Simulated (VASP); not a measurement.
Here is a VASP 6.6.1 calculation.

The input INCAR:

```
PREC     = Accurate       # precision mode
ENCUT    = 520            # plane-wave cutoff, eV
EDIFF    = 1E-8           # SCF threshold, eV
ISMEAR   = -1             # smearing method
SIGMA    = 0.03           # smearing width, eV
LREAL    = False          # projectors in reciprocal space
LASPH    = True           # aspherical terms in the spheres
NELM     = 80             # most SCF steps
ALGO     = Normal         # electronic algorithm
ISIF     = 2              # what is computed and relaxed
LWAVE    = False          # write WAVECAR
LCHARG   = False          # write CHGCAR
GGA      = PS             # functional
LEFG     = True         
NBANDS   = 18             # bands
```

KPOINTS

```
Automatic mesh
0
Gamma
  18 18 18
```

File POSCAR:

```
Si2W
1.0
   -1.5732152906      1.5732152906      3.8595692683
    1.5732152906     -1.5732152906      3.8595692683
    1.5732152906      1.5732152906     -3.8595692683
Si W
2 1
Direct
    0.3330000000      0.3330000000      0.0000000000
    0.6670000000      0.6670000000      0.0000000000
    0.0000000000      0.0000000000      0.0000000000
```

Potentials or basis: VASP PAW PBE potentials, release 64 (Si, W_sv).

Command:

```bash
$ cat potpaw_PBE.64/Si/POTCAR potpaw_PBE.64/W_sv/POTCAR > POTCAR
$ mpirun -np 1 vasp_std > vasp.out
```

Problem. Predict the band gap on the k mesh.

Solution. Zero (bands 11 and 12 overlap by 1.46 eV).

Problem. What does it give for the largest force?

Solution. 0.141 eV/Å.

Problem. Predict the pressure.

Solution. 12.6 GPa.

Electric field gradients, principal values (V/Å²):
```
atom   least  middle  greatest (by size)
1 Si   5.354   5.354             -10.709
2 Si   5.354   5.354             -10.709
 3 W  71.380  71.381            -142.762
```

Caveat: the cell stands under pressure; without QUAD_EFG the Cq values of the log hold for a quadrupole moment of 1 mb, not for the nuclei; the PAW data sets were made with another functional, which shifts forces and pressure a little; spin-orbit coupling is left out, which moves the levels of the heavy elements.

Timing: the VASP run behind this (3 atoms in its input) took 7.1 min of wall time on one MPI rank of Intel Xeon 8481C. The host was shared with other jobs.
